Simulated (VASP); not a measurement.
Input of a VASP 6.6.1 run:

The input INCAR:

```
SYSTEM = BeTl2
PREC     = Accurate       ! precision mode
ENCUT    = 600            ! plane-wave cutoff, eV
EDIFF    = 1E-6           ! SCF threshold, eV
ISMEAR   = -1             ! smearing method
SIGMA    = 0.1            ! smearing width, eV
LREAL    = .False.        ! projectors in reciprocal space
LASPH    = .True.         ! aspherical terms in the spheres
NELM     = 120            ! most SCF steps
ALGO     = Normal         ! electronic algorithm
ISIF     = 2              ! what is computed and relaxed
LWAVE    = .False.        ! write WAVECAR
LCHARG   = .True.         ! write CHGCAR
GGA      = PE             ! functional
LELF     = .True.         ! ELF
LVHAR    = .True.       
NBANDS   = 21             ! bands
GGA_COMPAT= .False.
```

The input KPOINTS:

```
regular mesh
0
Gamma
  7 7 6
  0 0 0
```

Contents of POSCAR:

```
BeTl2
1.0
    5.3755042544      0.0000000000      0.0000000000
   -2.6877521272      4.6553232425      0.0000000000
    0.0000000000      0.0000000000      3.0799911712
Be Tl
1 2
Direct
    0.0000000000      0.0000000000      0.0000000000
    0.3333333333      0.6666666667      0.5000000000
    0.6666666667      0.3333333333      0.5000000000
```

Potentials or basis: VASP PAW PBE potentials, release 64 (Be, Tl_d).

Run with:

```console
$ cat potpaw_PBE.64/Be/POTCAR potpaw_PBE.64/Tl_d/POTCAR > POTCAR
$ mpirun -np 1 vasp_std > vasp.out
```

Question: What does it give for the band gap on the k mesh?

Answer: Zero (bands 14 and 15 overlap by 2.17 eV).

Question: What does it give for the pressure?

Answer: 0.0 GPa.

Caveat: spin-orbit coupling is left out, which moves the levels of the heavy elements.

The PBE single point behind this (3 atoms in its input) took 83 s on one MPI rank of Intel Xeon (Emerald Rapids). The host was shared with other jobs.
